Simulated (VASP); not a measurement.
Wanted: the native input for a VASP 6.6.1 run.

```yaml
Task: G0W0 quasiparticle levels
Functional: HSE06
Potentials_or_basis: VASP PAW PBE potentials, release 64 (As_GW, B_GW, Sb_d_GW)
Cutoff: 500 eV
k_mesh: 4 × 4 × 2
Occupations: gaussian, width 0.01 eV
Spin: no spin polarisation
Dipole_correction: no
GW_scheme: G0W0
GW_iterations: 1
Cutoff_of_the_response_function: 150
Frequency_points: 48
Empty_bands: 84
Grid_for_exact_exchange_PRECFOCK: Fast
Further_INCAR_settings: ALGO = EVGW0; EDIFF = 1e-08; NBANDS = 97
Share_of_exact_exchange: 0.25
Screening_parameter: 0.2 1/Å
```

Crystal: B2SbAs.

```
As B Sb
1.0
     3.54706    0.00000    0.00000
     0.00000    3.54706    0.00000
     0.00000    0.00000    5.03423
As B Sb
1 2 1
Direct
  0.00000 0.00000 0.00000
  0.00000 0.50000 0.76989
  0.50000 0.00000 0.23011
  0.50000 0.50000 0.50000
```

The input as run:

POSCAR

```
B2SbAs
1.0
    3.5470589579      0.0000000000      0.0000000000
    0.0000000000      3.5470589579      0.0000000000
    0.0000000000      0.0000000000      5.0342303857
As B Sb
1 2 1
Direct
    0.0000000000      0.0000000000      0.0000000000
    0.0000000000      0.5000000000      0.7698922564
    0.5000000000      0.0000000000      0.2301077436
    0.5000000000      0.5000000000      0.5000000000
```

INCAR.step1

```
SYSTEM = B2SbAs
  PREC = Accurate
  ENCUT = 500
  EDIFF = 1E-5
  ISMEAR = 0
  SIGMA = 0.02
  LREAL = .FALSE.
  LASPH = .TRUE.
  NELM = 100
  ALGO = Normal
  ISIF = 2
  LWAVE = .TRUE.
  LCHARG = .FALSE.
  GGA = PE
```

INCAR.step2

```
SYSTEM = B2SbAs
  PREC = Accurate
  ENCUT = 500
  EDIFF = 1E-8
  ISMEAR = 0
  SIGMA = 0.01
  LREAL = .FALSE.
  LASPH = .TRUE.
  NELM = 100
  ALGO = Normal
  LWAVE = .TRUE.
  LCHARG = .FALSE.
  GGA = PE
  LHFCALC = .TRUE.
  HFSCREEN = 0.2
  PRECFOCK = Normal
  ISTART = 1
```

INCAR.step3

```
SYSTEM = B2SbAs
  PREC = Accurate
  ENCUT = 500
  EDIFF = 1E-8
  ISMEAR = 0
  SIGMA = 0.01
  LREAL = .FALSE.
  LASPH = .TRUE.
  NELM = 1
  ALGO = Exact
  LWAVE = .TRUE.
  LCHARG = .FALSE.
  GGA = PE
  LHFCALC = .TRUE.
  HFSCREEN = 0.2
  PRECFOCK = Normal
  ISTART = 1
  NBANDS = 97
  LOPTICS = .TRUE.
```

INCAR.step4

```
SYSTEM = B2SbAs
  PREC = Accurate
  ENCUT = 500
  EDIFF = 1E-8
  ISMEAR = 0
  SIGMA = 0.01
  LREAL = .FALSE.
  LASPH = .TRUE.
  ALGO = EVGW0
  LWAVE = .FALSE.
  LCHARG = .FALSE.
  GGA = PE
  LHFCALC = .TRUE.
  HFSCREEN = 0.2
  PRECFOCK = Fast
  ISTART = 1
  NELMGW = 1
  NBANDS = 97
  ENCUTGW = 150.0
  NOMEGA = 48
  NBANDSGW = 21
```

KPOINTS

```
regular mesh
0
G
  4 4 2
  0 0 0
```

Potentials or basis: VASP PAW PBE potentials, release 64 (As_GW, B_GW, Sb_d_GW).

Launch:

```bash
$ cat potpaw_PBE.64/As_GW/POTCAR potpaw_PBE.64/B_GW/POTCAR potpaw_PBE.64/Sb_d_GW/POTCAR > POTCAR
$ cp INCAR.step1 INCAR
$ mpirun -np 1 vasp_std > vasp.out
$ cp INCAR.step2 INCAR
$ mpirun -np 1 vasp_std > vasp.out
$ cp INCAR.step3 INCAR
$ mpirun -np 1 vasp_std > vasp.out
$ cp INCAR.step4 INCAR
$ mpirun -np 1 vasp_std > vasp.out
```

Results of the run:

```json
{
  "Quasiparticle gap": "1.51 eV",
  "Least direct quasiparticle gap": "1.51 eV",
  "Band gap of the starting levels on the mesh": "1.52 eV",
  "Least direct gap of the starting levels on the mesh": "1.52 eV"
}
```

Caveat: the k points lie up to 0.62 Å⁻¹ apart; bands, screening cutoff and mesh are small and nothing is extrapolated, so the quasiparticle values aren't converged; spin-orbit coupling is left out, which moves the levels of the heavy elements.

Wall time 100 min on 1 thread of Intel(R) Xeon(R) Platinum 8259CL CPU @ 2.50GHz (Skylake/Cascade Lake), with other jobs on the host, peak memory 1.6 GiB.
